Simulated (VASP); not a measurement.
Input of a VASP 6.6.1 run:

The input INCAR:

```
SYSTEM = NiO
  ALGO = Normal
  EDIFF = 1E-7
  ENCUT = 520
  GGA = PE
  ISIF = 2
  ISMEAR = -1
  LASPH = .TRUE.
  LCHARG = .FALSE.
  LREAL = .FALSE.
  LWAVE = .FALSE.
  NBANDS = 15
  NELM = 60
  PREC = Accurate
  SIGMA = 0.05
```

Contents of KPOINTS:

```
k-points
0
G
  17 17 17
  0 0 0
```

Contents of POSCAR:

```
NiO
1.0
    0.0000000000      2.0931687937      2.0931687937
    2.0931687937      0.0000000000      2.0931687937
    2.0931687937      2.0931687937      0.0000000000
Ni O
1 1
Direct
    0.0000000000      0.0000000000      0.0000000000
    0.5000000000      0.5000000000      0.5000000000
```

Potentials or basis: VASP PAW PBE potentials, release 64 (Ni, O).

Command:

```sh
$ cat potpaw_PBE.64/Ni/POTCAR potpaw_PBE.64/O/POTCAR > POTCAR
$ mpirun -np 1 vasp_std > vasp.out
```

Task: What does it give for the pressure?

Result: -3.6 GPa.

Task: Estimate the band gap on the k mesh.

Result: Zero (band 8 reaches 9.02 eV, above the bottom of band 9 at 6.24 eV).

Caveat: the run has no spin polarisation; semilocal functionals often make such compounds metallic where correlation or magnetic order opens a gap, which also shifts bond lengths. Spin polarisation is off, so any magnetic state and its effect on volume and gap are missing.

The PBE single point behind this (2 atoms in its input) needed 86 s of wall time on one MPI rank of AMD EPYC 7R43 (Zen 3). The host was shared, so the time is rough.
